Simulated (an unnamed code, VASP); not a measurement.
# TiAl2 in VASP and in the unnamed code

```
CELL_PARAMETERS angstrom
1.96664 -6.07474 0.00000
1.96664 6.07474 0.00000
0.00000 0.00000 4.00775
ATOMIC_POSITIONS crystal
Ti 0.65602 0.34398 0.00000
Ti 0.34398 0.65602 0.00000
Al 0.00000 0.00000 0.00000
Al 0.82709 0.17291 0.50000
Al 0.17291 0.82709 0.50000
Al 0.50000 0.50000 0.50000
```

Alike in both runs: task single point; functional LDA; k mesh 10 × 10 × 10; occupations gaussian, width 0.1 eV; no spin polarisation.

```csv
,VASP,unnamed code
version,VASP 6.6.1,unnamed code
potentials or method,"VASP PAW LDA potentials, release 64 (Ti_sv, Al), cutoff 520 eV","scalar-relativistic, plane waves, PAW"
valence electrons in the cell,36,36
```

```tsv
	VASP	unnamed code	unnamed code less VASP
gap on the k mesh at the Fermi level (eV)	none	none	-
pressure (GPa)	-5.7	-5.9	-0.20
traceless stress, the component that is largest in VASP (GPa)	0.10	0.09	-0.005
rms of the force components (eV/Å)	0.027	0.028	+0.0017
```

LDA's correlation is that of Perdew and Zunger in VASP and of Perdew and Wang (1992) in the unnamed code. Atom by atom the forces differ by 0.002 eV/Å (rms over components). A gap of «none» marks a metal or a gap that the smearing closes.

Time and hardware:

- unnamed code: 98 s of wall time on 1 thread of an Intel Xeon 6975P-C (Granite Rapids), started by `dft run input.yaml --threads 1 --pin off --max-ram 2560MiB --backend cpu --events-out ev --progress --plain --runs-dir out`.

Each time is that of a single run on a shared host, so it is rough. A run may also have computed things that aren't shown. The unnamed code was a development build.
